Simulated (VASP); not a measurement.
## HgSe: single point with PBE

HgSe, a slab with vacuum:

```
Hg Se
1.0
     3.85515    0.00000    0.00000
     0.00000    3.85515    0.00000
     0.00000    0.00000   23.80000
Hg Se
1 1
Direct
  0.00000 0.00000 0.46218
  0.50000 0.50000 0.46218
```

```
Program                : VASP 6.6.1
Task                   : single point
Functional             : PBE
Potentials or basis    : VASP PAW PBE potentials, release 64 (Hg, Se)
Cutoff                 : 400 eV
k mesh                 : 9 × 9 × 1
Occupations            : fermi-dirac, width 0.03 eV
Spin                   : no spin polarisation
Dipole correction      : yes
Further INCAR settings : ALGO = Normal; EDIFF = 1e-06; NBANDS = 16; NELMDL = -8
```

```
Band gap on the k mesh : zero (bands 9 and 10 overlap by 1.98 eV)
```

Levels at points of the mesh, in eV from the Fermi level:
```tsv
k point	band 5	band 6	band 7	band 8	band 9	band 10	band 11	band 12	band 13	band 14
(0.00, 0.00, 0.00)	-6.21	-6.07	-2.02	-1.58	-1.58	-1.15	4.65	4.66	5.38	5.77
```

It took 74 s on 1 thread of Intel Xeon 8481C (shared host), peak memory 0.36 GiB.

Caveat: spin-orbit coupling is left out, which moves the levels of the heavy elements.
